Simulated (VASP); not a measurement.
# MoS2 (v_r1.pb) in VASP: single point with PBEsol+D3(BJ)

Aim: the single point of MoS2 (v_r1.pb) with PBEsol+D3(BJ).

Program: VASP 6.6.1. These are calculated values, not measurements. Logs are shortened: lines on timing, memory, paths and dates and some standing lists are left out, and cuts for length are marked.

### Step 1. The cell of the first run

The cell holds a slab with vacuum, 3 atoms: a = 3.117 Å, b = 3.117 Å, c = 25.081 Å, α = 90.00°, β = 90.00°, γ = 120.00°.

### Step 2. Single point, PBEsol+D3(BJ)

Input file INCAR:

```
ALGO     = Normal         # electronic algorithm
DIPOL    = 0.5 0.5 0.641
EDIFF    = 1E-6           # SCF threshold, eV
ENCUT    = 400            # plane-wave cutoff, eV
GGA      = PS             # functional
GGA_COMPAT= F            
IDIPOL   = 3            
ISIF     = 2              # what is computed and relaxed
ISMEAR   = 0              # smearing method
IVDW     = 12             # dispersion correction
LASPH    = T              # aspherical terms in the spheres
LCHARG   = T              # write CHGCAR
LDIPOL   = T            
LELF     = T              # ELF
LREAL    = F              # projectors in reciprocal space
LVACPOTAV= T            
LVHAR    = T            
LWAVE    = F              # write WAVECAR
NBANDS   = 20             # bands
NELM     = 120            # most SCF steps
NELMDL   = -8           
PREC     = Accurate       # precision mode
SIGMA    = 0.04           # smearing width, eV
```

Input file KPOINTS:

```
k-points
0
Gamma
  12 12 1
```

Input file POSCAR:

```
MoS2
1.0
    3.1168847833      0.0000000000      0.0000000000
   -1.5584423917      2.6993014030      0.0000000000
    0.0000000000      0.0000000000     25.0810450534
S Mo
2 1
Direct
    0.6666666667      0.3333333333      0.5778286688
    0.6666666667      0.3333333333      0.7033670363
    0.3333333333      0.6666666667      0.6410002427
```

Potentials or basis: VASP PAW PBE potentials, release 64 (S, Mo_sv).

Started as:

```sh
> cat potpaw_PBE.64/S/POTCAR potpaw_PBE.64/Mo_sv/POTCAR > POTCAR
> mpirun -np 1 vasp_std > vasp.out
```

OUTCAR:

```text
EDIFF = 1E-6
   ENCUT = 400
   GGA = PS
   ISIF = 2
   ISMEAR = 0
   IVDW = 12
   LASPH = T
   LREAL = F
   NELM = 120
   NELMDL = -8
   PREC = Accurate
 IVDW          = 12

 ion  position               nearest neighbor table
   1  0.667  0.333  0.578-   3 2.40   3 2.40   3 2.40
   2  0.667  0.333  0.703-   3 2.38   3 2.38   3 2.38
   3  0.333  0.667  0.641-   2 2.38   2 2.38   2 2.38   1 2.40   1 2.40   1 2.40

  LATTYP: Found a hexagonal cell.
 ALAT       =     3.1168847833
 C/A-ratio  =     8.0468309858

  Lattice vectors:

 A1 = (   3.1168847833,   0.0000000000,   0.0000000000)
 A2 = (  -1.5584423917,   2.6993014030,   0.0000000000)
 A3 = (   0.0000000000,   0.0000000000,  25.0810450534)

Analysis of symmetry for initial positions (statically):
=====================================================================
 Subroutine PRICEL returns:
 Original cell was already a primitive cell.

 Routine SETGRP: Setting up the symmetry group for a
 hexagonal supercell.

 Subroutine GETGRP returns: Found  6 space group operations
 (whereof  6 operations were pure point group operations)
 out of a pool of 24 trial point group operations.

The static configuration has the point symmetry C_3v.

Analysis of symmetry for dynamics (positions and initial velocities):
=====================================================================
 Subroutine PRICEL returns:
 Original cell was already a primitive cell.

 Routine SETGRP: Setting up the symmetry group for a
 hexagonal supercell.

 Subroutine GETGRP returns: Found  6 space group operations
 (whereof  6 operations were pure point group operations)
 out of a pool of 24 trial point group operations.

The dynamic configuration has the point symmetry C_3v.

 Subroutine INISYM returns: Found  6 space group operations
 (whereof  6 operations are pure point group operations),
 and found     1 'primitive' translations

----------------------------------------------------------------------------------------

                                     Primitive cell

  volume of cell :     211.0172

  direct lattice vectors                    reciprocal lattice vectors
     3.116884783  0.000000000  0.000000000     0.320833162  0.185233112  0.000000000
    -1.558442392  2.699301403  0.000000000     0.000000000  0.370466225  0.000000000
     0.000000000  0.000000000 25.081045053     0.000000000  0.000000000  0.039870747
[... 81 lines left out ...]
   LREAL  =      F    real-space projection
   EDIFFG = 0.1E-04   stopping-criterion for IOM
   NSW    =      0    number of steps for IOM
   IBRION =     -1    ionic relax: 0-MD 1-quasi-New 2-CG
   NFREE  =      0    steps in history (QN), initial steepest desc. (CG)
   ISIF   =      2    stress and relaxation
   ISYM   =      2    0-nonsym 1-usesym 2-fastsym
   POTIM  = 0.5000    time-step for ionic-motion
   TEBEG  =    0.0;   TEEND  =   0.0 temperature during run
   PSTRESS=    0.0 pullay stress
   NELECT =      26.0000    total number of electrons
   NUPDOWN=      -1.0000    fix difference up-down
   EMIN   =  10.00;   EMAX   =-10.00  energy-range for DOS
   EFERMI =   0.00;   METHOD = LEGACY
   ISMEAR =     0;   SIGMA  =   0.04  broadening in eV -4-tet -1-fermi 0-gaus
   EFERMI_NEDOS =   21; number of points for ismear=-14 and -15
   IALGO  =     38    algorithm
   IMIX   =      4    mixing-type and parameters
     AMIX     =   0.40;   BMIX     =  1.00
     AMIX_MAG =   1.60;   BMIX_MAG =  1.00
  volume/ion in A,a.u.               =      70.34       474.67
  Fermi-wavevector in a.u.,A,eV,Ry     =   0.814629  1.539426  9.029111  0.663621
  Thomas-Fermi vector in A             =   1.924571
   LORBIT       =      0    0 simple, 1 ext, 2 COOP (PROOUT), +10 PAW based schemes
   GGA     = PS    functional components
   LHFCALC =     F    Hartree Fock is set to
   AEXX    =    0.0000 exact exchange contribution
   IVDW    =    12    specifies the selected vdW correction
   LEPSILON=     F    determine dielectric tensor
   LRPA    =     F    only Hartree local field effects (RPA)
 non-spin polarized calculation
 Gauss-broadening in eV      SIGMA  =   0.04
  energy-cutoff  :      400.00
  volume of cell :      211.02
 maximum number of plane-waves:      3867
   NGX = 11   NGY = 11   NGZ = 81

 dipolmoment           0.000000      0.000000     -0.000454 electrons x Angstroem

 number of electron      26.0000001 magnetization

 dipolmoment           0.000000      0.000000      0.000722 electrons x Angstroem

 Free energy of the ion-electron system (eV)
  ---------------------------------------------------
  ext. energy  EPLUGINS =         0.00000000
  ---------------------------------------------------
  free energy    TOTEN  =       -23.41464622 eV

  energy without entropy =      -23.41464622  energy(sigma->0) =      -23.41464622

 E-fermi :  -2.3656     XC(G=0):  -3.1348

 val. band max:       -2.6804881783   @ k =   0.3333   0.3333   0.0000
 cond. band min:      -0.7966764761   @ k =   0.1667   0.1667   0.0000
 fundamental gap:      1.8838117022
 Fermi energy:        -2.3655774465

 k-point     1 :       0.0000    0.0000    0.0000
  band No.  band energies     occupation
      1     -63.3738      2.00000
      2     -37.6033      2.00000
      3     -37.3054      2.00000
      4     -37.3054      2.00000
      5     -16.9642      2.00000
      6     -15.6417      2.00000
[... 426 lines left out ...]
     19       4.8927      0.00000
     20       6.9831      0.00000

------------------------ aborting loop because EDIFF is reached ----------------------------------------

 Edisp (eV)   -0.74885

 E8    (eV) :    -0.4910

  FORCE on cell =-STRESS in cart. coord.  units (eV):
  Direction    XX          YY          ZZ          XY          YZ          ZX
  --------------------------------------------------------------------------------------
  -------------------------------------------------------------------------------------
  Total      -0.30636    -0.30636    -0.73455     0.00000     0.00000     0.00000
  in kB      -2.32611    -2.32611    -5.57714     0.00000     0.00000     0.00000
  external pressure =       -3.41 kB  Pullay stress =        0.00 kB

 VOLUME and BASIS-vectors are now :
 -----------------------------------------------------------------------------
  energy-cutoff  :      400.00
  volume of cell :      211.02
      direct lattice vectors                 reciprocal lattice vectors
     3.116884783  0.000000000  0.000000000     0.320833162  0.185233112  0.000000000
    -1.558442392  2.699301403  0.000000000     0.000000000  0.370466225  0.000000000
     0.000000000  0.000000000 25.081045053     0.000000000  0.000000000  0.039870747

 POSITION                                       TOTAL-FORCE (eV/Angst)
 -----------------------------------------------------------------------------------
      1.55844      0.89977     14.49255         0.000000      0.000000      0.353687
      1.55844      0.89977     17.64118         0.000000     -0.000000     -0.037033
     -0.00000      1.79953     16.07696        -0.000000      0.000000     -0.316654
 -----------------------------------------------------------------------------------
    total drift:                                0.000001     -0.000001     -0.000366

  FREE ENERGIE OF THE ION-ELECTRON SYSTEM (eV)
  ---------------------------------------------------
  free  energy   TOTEN  =       -24.1634975735 eV

  energy  without entropy=      -24.1634975735  energy(sigma->0) =      -24.16349757

 vacuum level on the upper side and lower side of the slab         3.217         3.201
```

stdout:

```text
POSCAR found type information on POSCAR S Mo
 POSCAR found :  2 types and       3 ions
 scaLAPACK will be used
 -----------------------------------------------------------------------------
[... 23 lines left out ...]
|     Did not find any points to average over, which means that no vacuum     |
|     field-free region was found. Please increase the size of  your cell     |
|     in the dimension of the dipole correction to obtain accurate            |
|     workfunction values.                                                    |
|                                                                             |
 -----------------------------------------------------------------------------
```

It took 58 s on 1 thread of Intel Xeon Platinum 8488C (Sapphire Rapids), shared host; peak memory 0.27 GiB.

Results:

* Free energy: -24.1635 eV
* Largest force: 0.354 eV/Å
* Band gap on the k mesh: 1.88 eV, indirect (least direct gap 1.92 eV)
* Dispersion energy per atom: -0.250 eV

Forces on the atoms (eV/Å):
```
S    0.000  0.000  0.354
S    0.000  0.000 -0.037
Mo   0.000  0.000 -0.317
```

Caveat: the PAW data sets were made with another functional, which shifts forces and pressure a little.
